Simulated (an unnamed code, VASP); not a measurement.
**One calculation of Zr2Ge2W, two programs**

```
Zr Ge W
1.0
     4.96108    0.00000    0.00000
    -2.48054    4.29642    0.00000
     0.00000    0.00000    5.48771
Zr Ge W
2 2 1
Direct
  0.33333 0.66667 0.00000
  0.66667 0.33333 0.00000
  0.33333 0.66667 0.50000
  0.66667 0.33333 0.50000
  0.00000 0.00000 0.00000
```

Alike in both runs: functional PBE; k mesh 12 × 12 × 8; occupations gaussian, width 0.1 eV; no spin polarisation.

The unnamed code relaxed the structure, and its values are those at the end. VASP's run is a single point on that final structure, the one shown.

```csv
,VASP,unnamed code
version,VASP 6.6.1,unnamed code
potentials or method,"VASP PAW PBE potentials, release 64 (Zr_sv, Ge_d, W_sv)","scalar-relativistic, plane waves, PAW"
plane-wave cutoff (eV),620,420
valence electrons in the cell,66,66
```

```tsv
	VASP	unnamed code	unnamed code less VASP
gap on the k mesh at the Fermi level (eV)	none	none	-
pressure (GPa)	0.1	0.0	-0.08
```

A gap of «none» marks a metal or a gap that the smearing closes.

Neither program's run includes spin-orbit coupling.

How long it took:

- unnamed code: 174 s of wall time on 1 thread of an Intel Xeon at 2.5 GHz (Skylake/Cascade Lake), started by `dft run input.yaml --threads 1 --pin off --max-ram 2560MiB --backend cpu --events-out ev --progress --plain --runs-dir out`.

Each run was timed once on a shared host, so it is rough. The unnamed code's time covers its whole relaxation, of 4 steps. The unnamed code was a development build.
